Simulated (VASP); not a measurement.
## HfTl2PbS4: electric field gradients with PBE

HfTl2PbS4:

```xyz
16
Lattice="7.7348 -4.1128 0.0000 7.7348 4.1128 0.0000 -2.2140 0.0000 6.3345" Properties=species:S:1:pos:R:3 pbc="T T T"
Hf    7.1813   -3.1159    1.5836
Hf    6.0743    3.1159    4.7509
Tl   11.0767   -1.0361    1.4625
Tl    3.2859   -1.0361    1.7047
Tl    2.1789    1.0361    4.8720
Tl    9.9697    1.0361    4.6298
Pb    7.1813    1.0126    1.5836
Pb    6.0743   -1.0126    4.7509
S     9.2178   -3.2742    0.0222
S     5.1447   -3.2742    3.1451
S     4.0377    3.2742    6.3123
S     8.1796    3.2555    3.2596
S     8.3631   -1.3386    2.9360
S     5.9994   -1.3386    0.2313
S     4.8924    1.3386    3.3986
S     7.2561    1.3386    6.1032
```

This cell differs from its parent crystal: atom 12 (S) moved by 0.10 Å.

```json
{
  "Program": "VASP 6.6.1",
  "Task": "electric field gradients",
  "Functional": "PBE",
  "Potentials or basis": "VASP PAW PBE potentials, release 64 (Hf_pv, Tl_d, Pb_d, S)",
  "Cutoff": "520 eV",
  "k mesh": "4 × 4 × 5",
  "Occupations": "fermi-dirac, width 0.02 eV",
  "Spin": "no spin polarisation",
  "Dipole correction": "no",
  "Further INCAR settings": "LREAL = Auto; ALGO = Normal; EDIFF = 1e-08; NBANDS = 88"
}
```

| Quantity | Value |
| --- | --- |
| Pressure | 1.6 GPa |
| Largest force | 0.571 eV/Å |
| Band gap on the k mesh | 0.83 eV (least direct gap 1.80 eV) |
| Largest electric field gradient by atom | Hf +37.1, +23.3; Tl -50.7, +50.4, -52.8, -48.2; Pb -40.3, +36.0; S +33.4, +30.8, +33.3, +29.8, -33.3, -30.5, -32.9 (each value once) V/Å² |

Forces on the atoms (eV/Å):
```
Hf   0.070 -0.066  0.085
Hf   0.106 -0.024  0.006
Tl  -0.010 -0.002 -0.009
Tl   0.000  0.003 -0.016
Tl   0.009  0.033  0.030
Tl  -0.020 -0.032  0.014
Pb   0.048  0.049  0.039
Pb   0.018  0.007  0.008
S   -0.074 -0.015  0.048
S    0.145 -0.080 -0.024
S    0.111  0.036  0.075
S   -0.428  0.187 -0.329
S   -0.043 -0.052 -0.038
S    0.090 -0.081  0.078
S    0.031  0.045  0.024
S   -0.053 -0.007  0.007
```

Stress tensor (GPa, compression positive):
```
 1.41  0.12 -0.12
 0.12  1.54  0.06
-0.12  0.06  1.77
```

Levels at points of the mesh, in eV from the valence-band top:
| k point | band 72 | band 73 | band 74 | band 75 | band 76 | band 77 |
| --- | --- | --- | --- | --- | --- | --- |
| (0.00, 0.00, 0.00) | -1.21 | -1.15 | -0.97 | 0.83 | 1.76 | 1.85 |
| (0.50, 0.00, 0.00) | -0.76 | -0.73 | -0.28 | 1.71 | 1.79 | 1.86 |
| (0.00, 0.50, 0.00) | -0.79 | -0.72 | -0.27 | 1.71 | 1.81 | 1.87 |
| (0.50, 0.50, 0.00) | -1.13 | -0.93 | 0.00 | 1.81 | 1.94 | 2.03 |

Electric field gradients, principal values (V/Å²):
```
atom    least   middle  greatest (by size)
1 Hf   -8.291  -28.765              37.056
2 Hf   -6.111  -17.207              23.319
3 Tl    0.556   50.181             -50.737
4 Tl   -0.153  -50.288              50.440
5 Tl    7.487   45.360             -52.847
6 Tl    2.027   46.152             -48.178
7 Pb    0.091   40.193             -40.284
8 Pb   -4.351  -31.639              35.990
 9 S  -11.958  -21.443              33.401
10 S   -8.827  -21.998              30.825
11 S  -12.599  -20.707              33.306
12 S   -8.063  -21.737              29.800
13 S    6.931   26.329             -33.259
14 S    5.685   24.859             -30.544
15 S    6.967   26.343             -33.310
16 S    7.067   25.865             -32.932
```

Wall time 16 min on 4 MPI ranks on Intel(R) Xeon(R) Platinum 8259CL CPU @ 2.50GHz (Skylake/Cascade Lake) (shared host), peak memory 1.2 GiB a rank.

Caveat: the cell differs from its parent crystal (atom 12 (S) moved by 0.10 Å); without QUAD_EFG the Cq values of the log hold for a quadrupole moment of 1 mb, not for the nuclei; spin-orbit coupling is left out, which moves the levels of the heavy elements. A k mesh can miss the band edges.
